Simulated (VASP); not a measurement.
**NaCl: elastic constants with LDA**

Crystal: NaCl.

```xyz
2
Lattice="0.0000 2.6437 2.6437 2.6437 0.0000 2.6437 2.6437 2.6437 0.0000" Properties=species:S:1:pos:R:3 pbc="T T T"
Na    0.0000    0.0000    0.0000
Cl    2.6437    2.6437    2.6437
```

```yaml
Program: VASP 6.6.1
Task: elastic constants
Functional: LDA
Potentials_or_basis: VASP PAW LDA potentials, release 64 (Na_pv, Cl)
Cutoff: 600 eV
k_mesh: 8 × 8 × 8
Occupations: gaussian, width 0.01 eV
Spin: no spin polarisation
Dipole_correction: no
Ions_in_elastic_constants: relaxed
Further_INCAR_settings: ALGO = Normal; EDIFF = 1e-08; NBANDS = 14; IBRION = 6; POTIM = 0.015; NSW = 1; ISIF = 3
```

* Elastic constants C11, C12, C44: 114, 19, 13 GPa
* Voigt bulk modulus: 51 GPa
* Highest phonon frequency at Γ, LO-TO splitting left out: 236 cm⁻¹

Phonon frequencies in cm⁻¹ (negative: imaginary):
| q point | frequencies |
| --- | --- |
| (0.000, 0.000, 0.000) | 0 0 0 236 236 236 |

Elastic tensor in Voigt notation (GPa, in the Cartesian axes of the cell as first typed):
```
114  19  19   0   0   0
 19 114  19   0   0   0
 19  19 114   0   0   0
  0   0   0  13   0   0
  0   0   0   0  13   0
  0   0   0   0   0  13
```

Clamped-ion elastic tensor (GPa):
```
114  19  19   0   0   0
 19 114  19   0   0   0
 19  19 114   0   0   0
  0   0   0  13   0   0
  0   0   0   0  13   0
  0   0   0   0   0  13
```

Wall time 5.6 min on 1 thread of AMD EPYC 9R45 (Zen 5), on a shared host, peak memory 0.23 GiB.

Note on the elastic constants: the cell is under a pressure of 4.1 GPa, the mean of the first three numbers on the first "in kB" line of OUTCAR. With IBRION = 6, VASP's tables follow a convention in which the nine constants of the upper-left block (C11, C12, …, C33) lack the cell's pressure, while stability, moduli and sound speeds follow from the slopes of stress against strain, which include it. So 4.1 GPa was added to those nine, and the others, such as C44, are unchanged. That makes C11 114 GPa in place of 110, and the Voigt bulk modulus 51 GPa in place of 47.

Caveat: the cell is under stress, which shifts elastic constants.
